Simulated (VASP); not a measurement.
# H14SO6 in VASP: further runs

Runs on H14SO6. Level: PBE+D3(BJ). Tasks: single point.

Program: VASP 6.6.1. These are calculated values, not measurements. Logs are shortened: lines on timing, memory, paths and dates and some standing lists are left out, and cuts for length are marked.

## (1) The cell of the first run

The cell holds an amorphous packing of atoms, 21 atoms: a = 5.373 Å, b = 5.373 Å, c = 5.373 Å, α = 90.00°, β = 90.00°, γ = 90.00°.

## (2) Single point, PBE+D3(BJ)

INCAR reads:

```
SYSTEM = H14SO6
PREC     = Accurate       ! precision mode
ENCUT    = 520            ! plane-wave cutoff, eV
EDIFF    = 1E-6           ! SCF threshold, eV
ISMEAR   = -1             ! smearing method
SIGMA    = 0.02           ! smearing width, eV
LREAL    = .False.        ! projectors in reciprocal space
LASPH    = .True.         ! aspherical terms in the spheres
NELM     = 120            ! most SCF steps
ALGO     = Normal         ! electronic algorithm
ISIF     = 2              ! what is computed and relaxed
LWAVE    = .False.        ! write WAVECAR
LCHARG   = .False.        ! write CHGCAR
GGA      = PE             ! functional
IVDW     = 12             ! dispersion correction
NBANDS   = 44             ! bands
GGA_COMPAT= .False.
```

KPOINTS reads:

```
Automatic mesh
0
Gamma
  1 1 1
  0 0 0
```

POSCAR reads:

```
H14SO6
1.0
    5.3725520000      0.0000000000      0.0000000000
    0.0000000000      5.3725520000      0.0000000000
    0.0000000000      0.0000000000      5.3725520000
O H S
6 14 1
Direct
    0.8233331199      0.2445392804      0.8888327186
    0.4575106951      0.9243093413      0.3957151089
    1.0331775290      1.0894264029      0.4985340300
    0.8401221617      0.7122127436      0.3625279011
    0.1534094039      0.5413256121      0.6598912398
    0.2579965722      0.0767605414      1.0152158602
    0.9613680798      0.3776789876      0.8669995190
    0.8659944101      0.1130933679      1.0123122121
    0.4183114468      0.9646253773      0.2238042554
    0.3010115118      0.9833315713      0.4771847718
    0.9094188386      1.1026417241      0.6334047581
    0.9888038310      0.9375060493      0.4018202150
    0.6646189744      0.7778054079      0.3878975950
    0.8189404216      0.6332186268      0.1956612053
    0.0137551019      0.6070113421      0.5512277964
    0.2104772555      0.3857756984      0.5883051481
    0.2515192035      0.0092693379      0.8478466100
    0.3163301165      0.2532874507      0.9698184401
    0.3792052641      0.6980667660      0.9163801486
    0.5844894568      0.5315723329      0.7051211417
    0.5519723215      0.5291526262      0.9509261148
```

Potentials or basis: VASP PAW PBE potentials, release 64 (O, H, S).

Launch:

```
$ cat potpaw_PBE.64/O/POTCAR potpaw_PBE.64/H/POTCAR potpaw_PBE.64/S/POTCAR > POTCAR
$ mpirun -np 1 vasp_gam > vasp.out
```

OUTCAR:

```text
SYSTEM = H14SO6
   PREC = Accurate
   ENCUT = 520
   EDIFF = 1E-6
   ISMEAR = -1
   LREAL = .False.
   LASPH = .True.
   NELM = 120
   ISIF = 2
   GGA = PE
   IVDW = 12
 IVDW          = 12

 ion  position               nearest neighbor table
   1  0.823  0.245  0.889-   8 1.00   7 1.04  21 2.14
   2  0.458  0.924  0.396-   9 0.97  10 1.00  13 1.36
   3  0.033  0.089  0.499-  11 0.99  12 1.00
   4  0.840  0.712  0.363-  14 1.00  13 1.02
   5  0.153  0.541  0.660-  16 0.97  15 1.01
   6  0.258  0.077  0.015-  17 0.97  18 1.03
   7  0.961  0.378  0.867-   1 1.04
   8  0.866  0.113  0.012-   1 1.00
   9  0.418  0.965  0.224-   2 0.97
  10  0.301  0.983  0.477-   2 1.00
  11  0.909  0.103  0.633-   3 0.99
  12  0.989  0.938  0.402-   3 1.00
  13  0.665  0.778  0.388-   4 1.02   2 1.36
  14  0.819  0.633  0.196-   4 1.00
  15  0.014  0.607  0.551-   5 1.01
  16  0.210  0.386  0.588-   5 0.97
  17  0.252  0.009  0.848-   6 0.97
  18  0.316  0.253  0.970-   6 1.03
  19  0.379  0.698  0.916-  21 1.31
  20  0.584  0.532  0.705-  21 1.33
  21  0.552  0.529  0.951-  19 1.31  20 1.33   1 2.14

  LATTYP: Found a simple cubic cell.
 ALAT       =     5.3725520000

  Lattice vectors:

 A1 = (   5.3725520000,   0.0000000000,   0.0000000000)
 A2 = (   0.0000000000,   5.3725520000,   0.0000000000)
 A3 = (   0.0000000000,   0.0000000000,   5.3725520000)

Analysis of symmetry for initial positions (statically):
=====================================================================
 Subroutine PRICEL returns:
 Original cell was already a primitive cell.

 Routine SETGRP: Setting up the symmetry group for a
 simple cubic supercell.

 Subroutine GETGRP returns: Found  1 space group operations
 (whereof  1 operations were pure point group operations)
 out of a pool of 48 trial point group operations.

The static configuration has the point symmetry C_1 .

Analysis of symmetry for dynamics (positions and initial velocities):
=====================================================================
 Subroutine PRICEL returns:
 Original cell was already a primitive cell.

 Routine SETGRP: Setting up the symmetry group for a
 simple cubic supercell.

 Subroutine GETGRP returns: Found  1 space group operations
 (whereof  1 operations were pure point group operations)
 out of a pool of 48 trial point group operations.

The dynamic configuration has the point symmetry C_1 .

 Subroutine INISYM returns: Found  1 space group operations
 (whereof  1 operations are pure point group operations),
 and found     1 'primitive' translations

----------------------------------------------------------------------------------------

                                     Primitive cell

  volume of cell :     155.0750

  direct lattice vectors                    reciprocal lattice vectors
     5.372552000  0.000000000  0.000000000     0.186131284  0.000000000  0.000000000
     0.000000000  5.372552000  0.000000000     0.000000000  0.186131284  0.000000000
     0.000000000  0.000000000  5.372552000     0.000000000  0.000000000  0.186131284

  length of vectors
     5.372552000  5.372552000  5.372552000     0.186131284  0.186131284  0.186131284

  position of ions in fractional coordinates (direct lattice)
     0.823333120  0.244539280  0.888832719
     0.457510695  0.924309341  0.395715109
     0.033177529  0.089426403  0.498534030
     0.840122162  0.712212744  0.362527901
     0.153409404  0.541325612  0.659891240
     0.257996572  0.076760541  0.015215860
[... 13 lines left out ...]
     0.584489457  0.531572333  0.705121142
     0.551972322  0.529152626  0.950926115

  ion indices of the primitive-cell ions
   primitive index   ion index
                 1           1
                 2           2
                 3           3
                 4           4
                 5           5
                 6           6
[... 13 lines left out ...]
                20          20
                21          21

----------------------------------------------------------------------------------------

 KPOINTS: Automatic mesh

Automatic generation of k-mesh.
 Grid dimensions read from file:
 generate k-points for:    1    1    1

 Generating k-lattice:

  Cartesian coordinates                     Fractional coordinates (reciprocal lattice)
     0.186131284  0.000000000  0.000000000     1.000000000  0.000000000  0.000000000
     0.000000000  0.186131284  0.000000000     0.000000000  1.000000000  0.000000000
     0.000000000  0.000000000  0.186131284     0.000000000  0.000000000  1.000000000

  Length of vectors
     0.186131284  0.186131284  0.186131284

  Shift w.r.t. Gamma in fractional coordinates (k-lattice)
     0.000000000  0.000000000  0.000000000

 Subroutine IBZKPT returns following result:
 ===========================================

 Found      1 irreducible k-points:

 Following reciprocal coordinates:
            Coordinates               Weight
  0.000000  0.000000  0.000000      1.000000
   k-points           NKPTS =      1   k-points in BZ     NKDIM =      1   number of bands    NBANDS=     44
   number of dos      NEDOS =    301   number of ions     NIONS =     21
   total plane-waves  NPLWV =  64000
   dimension x,y,z NGX =    40 NGY =   40 NGZ =   40
   dimension x,y,z NGXF=    80 NGYF=   80 NGZF=   80
   ions per type =               6  14   1
   NGX,Y,Z   is equivalent  to a cutoff of  12.38, 12.38, 12.38 a.u.
   NGXF,Y,Z  is equivalent  to a cutoff of  24.75, 24.75, 24.75 a.u.
 SYSTEM =  H14SO6
   PREC   = accura    normal or accurate (medium, high low for compatibility)
   ISTART =      0    job   : 0-new  1-cont  2-samecut
   ICHARG =      2    charge: 1-file 2-atom 10-const
   ISPIN  =      1    spin polarized calculation?
   LNONCOLLINEAR =      F non collinear calculations
   LSORBIT =      F    spin-orbit coupling
   LASPH  =      T    aspherical Exc in radial PAW
   ENCUT  =  520.0 eV  38.22 Ry    6.18 a.u.   9.99  9.99  9.99*2*pi/ulx,y,z
   NELM   =    120;   NELMIN=  2; NELMDL= -5     # of ELM steps
   EDIFF  = 0.1E-05   stopping-criterion for ELM
   LREAL  =      F    real-space projection
   EDIFFG = 0.1E-04   stopping-criterion for IOM
   NSW    =      0    number of steps for IOM
   IBRION =     -1    ionic relax: 0-MD 1-quasi-New 2-CG
   NFREE  =      0    steps in history (QN), initial steepest desc. (CG)
   ISIF   =      2    stress and relaxation
   ISYM   =      2    0-nonsym 1-usesym 2-fastsym
   POTIM  = 0.5000    time-step for ionic-motion
   TEBEG  =    0.0;   TEEND  =   0.0 temperature during run
   PSTRESS=    0.0 pullay stress
   NELECT =      56.0000    total number of electrons
   NUPDOWN=      -1.0000    fix difference up-down
   EMIN   =  10.00;   EMAX   =-10.00  energy-range for DOS
   EFERMI =   0.00;   METHOD = LEGACY
   ISMEAR =    -1;   SIGMA  =   0.02  broadening in eV -4-tet -1-fermi 0-gaus
   EFERMI_NEDOS =   21; number of points for ismear=-14 and -15
   IALGO  =     38    algorithm
   IMIX   =      4    mixing-type and parameters
     AMIX     =   0.40;   BMIX     =  1.00
     AMIX_MAG =   1.60;   BMIX_MAG =  1.00
  volume/ion in A,a.u.               =       7.38        49.83
  Fermi-wavevector in a.u.,A,eV,Ry     =   1.165799  2.203040 18.491494  1.359086
  Thomas-Fermi vector in A             =   2.302320
   LORBIT       =      0    0 simple, 1 ext, 2 COOP (PROOUT), +10 PAW based schemes
   GGA     = PE    functional components
   LHFCALC =     F    Hartree Fock is set to
   AEXX    =    0.0000 exact exchange contribution
   IVDW    =    12    specifies the selected vdW correction
   LEPSILON=     F    determine dielectric tensor
   LRPA    =     F    only Hartree local field effects (RPA)
 non-spin polarized calculation
  energy-cutoff  :      520.00
  volume of cell :      155.08
 maximum number of plane-waves:      2070
 NGX is ok and might be reduce to    40
   NGX = 19   NGY = 19   NGZ = 19

 number of electron      55.9999983 magnetization

 Free energy of the ion-electron system (eV)
  ---------------------------------------------------
  ext. energy  EPLUGINS =         0.00000000
  ---------------------------------------------------
  free energy    TOTEN  =       -95.49163864 eV

  energy without entropy =      -95.49163864  energy(sigma->0) =      -95.49163864

 E-fermi :  -0.1550     XC(G=0):  -8.3852

 val. band max:       -0.6759182546   @ k =   0.0000   0.0000   0.0000
 cond. band min:       3.6179021159   @ k =   0.0000   0.0000   0.0000
 fundamental gap:      4.2938203705
 Fermi energy:        -0.1550376337

 k-point     1 :       0.0000    0.0000    0.0000
  band No.  band energies     occupation
      1     -21.1933      2.00000
      2     -20.4681      2.00000
      3     -20.2117      2.00000
      4     -19.5869      2.00000
      5     -19.4213      2.00000
      6     -19.1869      2.00000
[... 32 lines left out ...]
     39      10.1314      0.00000
     40      10.4676      0.00000
 [bands above 40 left out]

------------------------ aborting loop because EDIFF is reached ----------------------------------------

 Edisp (eV)   -1.24078

 E8    (eV) :    -0.2809

  FORCE on cell =-STRESS in cart. coord.  units (eV):
  Direction    XX          YY          ZZ          XY          YZ          ZX
  --------------------------------------------------------------------------------------
  -------------------------------------------------------------------------------------
  Total      14.46924     9.77939     8.73283    -5.77035     2.90879     3.34469
  in kB     149.49082   101.03702    90.22434   -59.61711    30.05258    34.55609
  external pressure =      113.58 kB  Pullay stress =        0.00 kB

 VOLUME and BASIS-vectors are now :
 -----------------------------------------------------------------------------
  energy-cutoff  :      520.00
  volume of cell :      155.08
      direct lattice vectors                 reciprocal lattice vectors
     5.372552000  0.000000000  0.000000000     0.186131284  0.000000000  0.000000000
     0.000000000  5.372552000  0.000000000     0.000000000  0.186131284  0.000000000
     0.000000000  0.000000000  5.372552000     0.000000000  0.000000000  0.186131284

 POSITION                                       TOTAL-FORCE (eV/Angst)
 -----------------------------------------------------------------------------------
      4.42340      1.31380      4.77530         1.019594     -1.076906      0.108749
      2.45800      4.96590      2.12600         0.165002     -0.102955      1.032329
      0.17825      0.48045      2.67840         0.552402      0.641972     -0.041165
      4.51360      3.82640      1.94770         0.408299     -1.309384     -1.197798
      0.82420      2.90830      3.54530        -0.848995      0.424717      0.387989
      1.38610      0.41240      0.08175        -0.015392      0.880268     -0.936602
[... 13 lines left out ...]
      3.14020      2.85590      3.78830         0.064357     -0.161747     -0.163886
      2.96550      2.84290      5.10890        -0.187850      0.979506      0.483421
 -----------------------------------------------------------------------------------
    total drift:                               -0.001252      0.001869     -0.002085

  FREE ENERGIE OF THE ION-ELECTRON SYSTEM (eV)
  ---------------------------------------------------
  free  energy   TOTEN  =       -96.7324177449 eV

  energy  without entropy=      -96.7324177449  energy(sigma->0) =      -96.73241774
```

It took 16 s on 1 thread of Intel Xeon Platinum 8488C (Sapphire Rapids), shared host; peak memory 0.26 GiB.

Results:

- Free energy: -96.7324 eV
- Pressure: 11.4 GPa
- Largest force: 1.821 eV/Å
- Band gap on the k mesh: 4.29 eV
- Dispersion energy per atom: -0.059 eV

Forces on the atoms (eV/Å):
```
O    1.020 -1.077  0.109
O    0.165 -0.103  1.032
O    0.552  0.642 -0.041
O    0.408 -1.309 -1.198
O   -0.849  0.425  0.388
O   -0.015  0.880 -0.937
H   -0.386 -1.188 -0.035
H    0.355  0.949 -0.269
H   -0.134  0.361 -0.928
H    0.333 -0.199  0.204
H   -0.027  0.265  0.100
H   -0.480  0.074 -0.066
H   -0.609  0.499  0.624
H    0.164  0.024  0.355
H    0.450 -0.656 -0.129
H   -0.318 -0.114 -0.450
H   -0.258 -0.446 -0.197
H    0.121 -0.660  0.855
H   -0.369  0.816  0.262
H    0.064 -0.162 -0.164
S   -0.188  0.980  0.483
```

Caveat: the k points lie up to 1.17 Å⁻¹ apart.

## (3) Single point, PBE+D3(BJ)

This run uses another cell than the first one, of 7.57 Å³/atom, 1.026 times its volume.

INCAR reads:

```
SYSTEM = H14SO6
ALGO = Normal
EDIFF = 1E-6
ENCUT = 520
GGA = PE
GGA_COMPAT = .False.
ISIF = 2
ISMEAR = -1
IVDW = 12
LASPH = .True.
LCHARG = .False.
LREAL = .False.
LWAVE = .False.
NBANDS = 44
NELM = 120
PREC = Accurate
SIGMA = 0.02
```

KPOINTS reads:

```
k-points
0
Gamma
  1 1 1
  0 0 0
```

POSCAR reads:

```
H14SO6
1.0
    5.4181050000      0.0000000000      0.0000000000
    0.0000000000      5.4181050000      0.0000000000
    0.0000000000      0.0000000000      5.4181050000
O H S
6 14 1
Direct
    0.7887628608      0.1328139636      0.9834619300
    0.4582967661      0.9174979075      0.4185965388
    0.9972859515      1.1124553695      0.5379187004
    0.8501496372      0.7171511073      0.3399712630
    0.1675862686      0.5670432744      0.6756421295
    0.2602939589      0.0766504156      0.9940375833
    0.8921754008      0.2792673822      1.0058313746
    0.8762473226      0.0209851969      1.0795102716
    0.3585201837      0.9793276432      0.2803563238
    0.3417246436      0.8260637252      0.5137774185
    0.8500758106      1.1064385057      0.6483078493
    0.9489664744      0.9550387082      0.4628740122
    0.6765649614      0.7669102020      0.3222344344
    0.9232379217      0.6266582135      0.1945145028
   -0.0026392992      0.5926241740      0.6238897179
    0.1706500705      0.3962086375      0.6123358628
    0.2205937316      0.0430962486      0.8268573606
    0.3387715816      0.2506411374      1.0025830064
    0.4515600934      0.7935984998      0.9202479465
    0.5791323719      0.5304622188      0.6958890608
    0.5802028569      0.5835804216      0.9435033097
```

Potentials or basis: VASP PAW PBE potentials, release 64 (O, H, S).

Launch:

```
$ cat potpaw_PBE.64/O/POTCAR potpaw_PBE.64/H/POTCAR potpaw_PBE.64/S/POTCAR > POTCAR
$ mpirun -np 1 vasp_gam > vasp.out
```

It took 17 s on 1 thread of Intel Xeon Platinum 8488C (Sapphire Rapids), shared host; peak memory 0.26 GiB.

The run converged. Its results:

* Free energy: -97.4004 eV
* Pressure: 8.0 GPa
* Largest force: 2.959 eV/Å
* Band gap on the k mesh: 4.09 eV
* Dispersion energy per atom: -0.058 eV

Forces on the atoms (eV/Å):
```
O   -1.443  1.990 -1.044
O    0.407  0.701 -0.617
O   -0.841  0.377  0.919
O    2.521 -1.447 -0.557
O   -0.738 -0.698 -0.373
O    1.189  1.763  1.941
H   -0.277 -0.091 -0.212
H    1.088 -1.942  1.299
H    0.156  0.168 -0.307
H   -0.790 -1.087  0.829
H    0.692  0.889  0.430
H    0.692 -0.630 -1.128
H   -0.987  0.224 -0.064
H   -1.106  0.961  1.143
H   -0.380  0.771 -0.170
H    0.544 -0.181  0.166
H   -0.694  0.147 -1.556
H   -0.415 -1.493 -0.467
H    0.153  0.259  0.014
H   -0.083  0.134  0.669
S    0.313 -0.816 -0.916
```

Stress tensor (GPa, compression positive):
```
12.63 -3.93  5.02
-3.93  4.27 -0.69
 5.02 -0.69  7.03
```

Levels at points of the mesh, in eV from the valence-band top:
```
           k point  band 26  band 27  band 28  band 29  band 30  band 31
(0.00, 0.00, 0.00)    -0.91    -0.24     0.00     4.09     5.49     7.21
```

Caveat: the k points lie up to 1.16 Å⁻¹ apart.

(Part 1 of 2 ends here.)
